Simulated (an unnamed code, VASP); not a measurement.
# Be in VASP and in the unnamed code

INCAR

```
  ALGO = Normal
  EDIFF = 1E-6
  EDIFFG = -0.01
  ENCUT = 600
  GGA = RP
  IBRION = 2
  ISIF = 3
  ISMEAR = -1
  IVDW = 12
  LASPH = T
  LCHARG = F
  LREAL = F
  LWAVE = F
  NELM = 100
  NSW = 80
  PREC = Accurate
  SIGMA = 0.1
```

Contents of KPOINTS:

```
k-points
0
Gamma
  15 15 15
```

POSCAR

```
Be
1.0
    2.1704691600      0.0000000000      0.0000000000
   -0.7234897198      2.0463379486      0.0000000000
   -0.7234897198     -1.0231689739      1.7721806484
Be
1
Direct
    0.0000000000      0.0000000000      0.0000000000
```

input.yaml

```yaml
crystal:
  lattice:
    - [2.17046916, 0.0, 0.0]
    - [-0.7234897198, 2.0463379486, 0.0]
    - [-0.7234897198, -1.0231689739, 1.7721806484]
  atoms:
    - { symbol: Be, position: [0.0, 0.0, 0.0] }
kpoints:
  mp_grid: { grid: [15, 15, 15] }
scf:
  occupations: { method: fermi_dirac, width: 0.1 }
hamiltonian:
  xc: rpbe
  dispersion: d3bj
  pseudopotentials: { kind: all_electron, lapw: { basis_error: 0.001 } }
output:
  forces: true
  stress: true
relax:
  f_tol: 0.01
  max_steps: 60
  cell: {}
```

Alike in both runs: task relaxation of cell and atoms; functional RPBE; dispersion D3(BJ); k mesh 15 × 15 × 15; occupations fermi-dirac, width 0.1 eV; no spin polarisation.

|  | VASP | unnamed code |
| --- | --- | --- |
| version | VASP 6.6.1 | unnamed code |
| potentials or method | VASP PAW PBE potentials, release 64 (Be), cutoff 600 eV | all-electron LAPW, scalar-relativistic |

```csv
,VASP,unnamed code,unnamed code less VASP
relaxed volume (Å³/atom),6.40,6.41,+0.007
relaxed length of the cell vector where the two differ most in proportion (Å),2.026,2.027,+0.0007
```

VASP's potentials were made for PBE, not for RPBE. The unnamed code ran all-electron here, and VASP with PAW potentials.

Noted on VASP's run: the volume moved by over 15 %. Noted on the unnamed code's run: the volume moved by over 15 %.

How long it took:

- unnamed code: 9.4 s of wall time on 1 thread of an Intel Xeon at 2.7 GHz, started by `dft run input.yaml --threads 1 --pin off --max-ram 3072MiB --backend cpu --events-out ev --progress --plain --runs-dir out`.

Each time is that of a single run on a shared host, so it is rough. The unnamed code's time covers its whole relaxation, of 6 steps. The unnamed code was a development build. These times show the scale of the cost.
